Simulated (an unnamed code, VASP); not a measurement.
## One calculation of Br, two programs

The input INCAR:

```
SYSTEM = Br
  ALGO = Fast
  EDIFF = 1E-6
  ENCUT = 520
  GGA = PE
  ISIF = 2
  ISMEAR = 0
  IVDW = 12
  LASPH = .True.
  LCHARG = .False.
  LREAL = .False.
  LWAVE = .False.
  NBANDS = 10
  NELM = 100
  PREC = Accurate
  SIGMA = 0.15
```

File KPOINTS:

```
k-points
0
Gamma
  22 22 22
  0 0 0
```

File POSCAR:

```
Br
1.0
   -1.3979500000      1.3979500000      3.8943000000
    1.3979500000     -1.3979500000      3.8943000000
    1.3979500000      1.3979500000     -3.8943000000
Br
1
Direct
    0.0000000000      0.0000000000      0.0000000000
```

Input for the unnamed code:

```yaml
crystal:
  lattice:
    - [-1.39795, 1.39795, 3.8943]
    - [1.39795, -1.39795, 3.8943]
    - [1.39795, 1.39795, -3.8943]
  atoms:
    - { symbol: Br, position: [0.0, 0.0, 0.0] }
basis:
  ecutwfc: 420
kpoints:
  mp_grid: { grid: [22, 22, 22] }
hamiltonian:
  xc: pbe
  dispersion: d3bj
scf:
  occupations: { method: gaussian, width: 0.15 }
output:
  forces: true
  stress: true
  eigenvalues: true
```

Alike in both runs: task single point; functional PBE; dispersion D3(BJ); k mesh 22 × 22 × 22; occupations gaussian, width 0.15 eV; no spin polarisation.

|  | VASP | unnamed code |
| --- | --- | --- |
| version | VASP 6.6.1 | unnamed code |
| potentials or method | VASP PAW PBE potentials, release 64 (Br) | scalar-relativistic, plane waves, PAW |
| plane-wave cutoff (eV) | 520 | 420 |
| valence electrons in the cell | 7 | 7 |

|  | VASP | unnamed code | unnamed code less VASP |
| --- | --- | --- | --- |
| gap on the k mesh at the Fermi level (eV) | none | none | - |
| pressure (GPa) | 1.5 | 1.5 | -0.01 |
| traceless stress, the component that is largest in VASP (GPa) | -2.57 | -2.57 | +0.009 |

A gap of «none» marks a metal or a gap that the smearing closes.

Cost of the runs:

- unnamed code: 5.8 s of wall time on 1 thread of an Intel Xeon 6975P-C (Granite Rapids), started by `dft run input.yaml --threads 1 --pin off --max-ram 2048MiB --backend cpu --events-out ev --progress --plain --runs-dir out`.

Each run was timed once on a host shared with other jobs, which can slow it. A run may also have computed things that aren't shown. The unnamed code was a development build. These times show the scale of the cost.
